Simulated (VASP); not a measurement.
Wanted: the native input for a VASP 6.6.1 run.

```
Task                   : single point
Functional             : PBE
Potentials or basis    : VASP PAW PBE potentials, release 64 (In_d, Sb)
Cutoff                 : 500 eV
k mesh                 : 4 × 4 × 2
Occupations            : gaussian, width 0.2 eV
Spin                   : no spin polarisation
Dipole correction      : no
Further INCAR settings : ALGO = Normal; EDIFF = 1e-06; NBANDS = 52
```

The structure of In2Sb3 lies in POSCAR:

```
In2Sb3
1.0
    0.0000000000      5.6785256147      0.0000000000
    0.0000000000      0.0000000000      5.6785256147
   11.3570512294      0.0000000000      0.0000000000
In Sb
4 6
Direct
    0.0000000000      0.0000000000      0.0000000000
    0.0000000000      0.0000000000      0.5000000000
    0.5000000000      0.5000000000      0.2500000000
    0.5000000000      0.5000000000      0.7500000000
    0.0000000000      0.0000000000      0.2500000000
    0.0000000000      0.0000000000      0.7500000000
    0.5000000000      0.0000000000      0.5000000000
    0.5000000000      0.0000000000      0.0000000000
    0.0000000000      0.5000000000      0.5000000000
    0.0000000000      0.5000000000      1.0000000000
```

One way to write it, as run:

INCAR

```
SYSTEM = In2Sb3
PREC     = Accurate       ! precision mode
ENCUT    = 500            ! plane-wave cutoff, eV
EDIFF    = 1E-6           ! SCF threshold, eV
ISMEAR   = 0              ! smearing method
SIGMA    = 0.2            ! smearing width, eV
LREAL    = .False.        ! projectors in reciprocal space
LASPH    = .True.         ! aspherical terms in the spheres
NELM     = 120            ! most SCF steps
ALGO     = Normal         ! electronic algorithm
ISIF     = 2              ! what is computed and relaxed
LWAVE    = .False.        ! write WAVECAR
LCHARG   = .False.        ! write CHGCAR
GGA      = PE             ! functional
NBANDS   = 52             ! bands
GGA_COMPAT= .False.
```

KPOINTS

```
regular mesh
0
Gamma
  4 4 2
  0 0 0
```

Potentials or basis: VASP PAW PBE potentials, release 64 (In_d, Sb).

Command:

```sh
$ cat potpaw_PBE.64/In_d/POTCAR potpaw_PBE.64/Sb/POTCAR > POTCAR
$ mpirun -np 1 vasp_std > vasp.out
```

It gave:

| Property | Result |
| --- | --- |
| Pressure | -0.2 GPa |
| Band gap on the k mesh | zero (bands 41 and 42 overlap by 1.37 eV) |

Caveat: spin-orbit coupling is left out, which moves the levels of the heavy elements.

Run time: 3.4 min on 1 thread of Intel Xeon 8481C (shared host), peak memory 0.48 GiB.
